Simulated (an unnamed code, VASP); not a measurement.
FeNi2: VASP beside the unnamed code

File INCAR:

```
PREC = Accurate
ENCUT = 690
EDIFF = 1E-6
ISMEAR = -1
SIGMA = 0.05
LREAL = False
LASPH = True
NELM = 200
ALGO = Normal
ISIF = 2
LWAVE = False
LCHARG = False
ISPIN = 2
MAGMOM = 1 1 1 1 3 3
LORBIT = 11
LMAXMIX = 4
GGA = PE
NBANDS = 65
GGA_COMPAT = False
```

File KPOINTS:

```
regular mesh
0
Gamma
  7 7 7
```

POSCAR

```
FeNi2
1.0
    0.0000000000      3.3393125428      3.3393125428
    3.3393125428      0.0000000000      3.3393125428
    3.3393125428      3.3393125428      0.0000000000
Ni Fe
4 2
Direct
    0.6250000000      0.6250000000      0.6250000000
    0.1250000000      0.6250000000      0.6250000000
    0.6250000000      0.1250000000      0.6250000000
    0.6250000000      0.6250000000      0.1250000000
    0.0000000000      0.0000000000      0.0000000000
    0.2500000000      0.2500000000      0.2500000000
```

Contents of input.yaml:

```yaml
crystal:
  lattice:
    - [0.0, 3.3393125428, 3.3393125428]
    - [3.3393125428, 0.0, 3.3393125428]
    - [3.3393125428, 3.3393125428, 0.0]
  atoms:
    - { symbol: Ni, position: [0.625, 0.625, 0.625], spin: 1.0 }
    - { symbol: Ni, position: [0.125, 0.625, 0.625], spin: 1.0 }
    - { symbol: Ni, position: [0.625, 0.125, 0.625], spin: 1.0 }
    - { symbol: Ni, position: [0.625, 0.625, 0.125], spin: 1.0 }
    - { symbol: Fe, position: [0.0, 0.0, 0.0], spin: 3.0 }
    - { symbol: Fe, position: [0.25, 0.25, 0.25], spin: 3.0 }
hamiltonian:
  xc: pbe
  pseudopotentials: { kind: paw }
magnetization:
  spin_polarized: true
kpoints:
  mp_grid: { grid: [7, 7, 7] }
scf:
  occupations: { method: fermi_dirac, width: 0.05 }
output:
  forces: true
  stress: true
  eigenvalues: true
```

Alike in both runs: task single point; functional PBE; k mesh 7 × 7 × 7; occupations fermi-dirac, width 0.05 eV; collinear spin.

```csv
,VASP,unnamed code
version,VASP 6.6.1,unnamed code
potentials or method,"VASP PAW PBE potentials, release 64 (Ni_sv_GW, Fe_sv)",unnamed-code PAW
plane-wave cutoff (eV),690,420
valence electrons in the cell,104,104
```

VASP gave:

| Property | Result |
| --- | --- |
| gap on the k mesh at the Fermi level (eV) | none |
| pressure (GPa) | -9.9 |
| net moment per atom (μB) | 1.35 |
| size of the moment on the site where the two differ most (μB) | 2.92 |

Q: Estimate the unnamed code's values.

A: gap on the k mesh at the Fermi level (eV): none; pressure (GPa): -9.0; net moment per atom (μB): 1.35; size of the moment on the site where the two differ most (μB): 3.05.

Site moments also hang on the region over which each program counts them. A gap of «none» marks a metal or a gap that the smearing closes.

Run times:

|  | VASP | unnamed code |
| --- | --- | --- |
| wall time | not given | 22 s |
| run on | 1 core | 2 threads |
| processor | Intel Xeon 6975P-C (Granite Rapids) | Intel Xeon at 2.5 GHz (Skylake/Cascade Lake) |
| launch command | `mpirun -np 1 vasp_std > vasp.out` | `dft run input.yaml --threads 2 --pin off --max-ram 5120MiB --backend cpu --events-out ev --progress --plain --runs-dir out` |

Each time is that of a single run on a host shared with other jobs, which can slow it. A run may also have computed things that aren't shown. The unnamed code was a development build. These times show the scale of the cost.
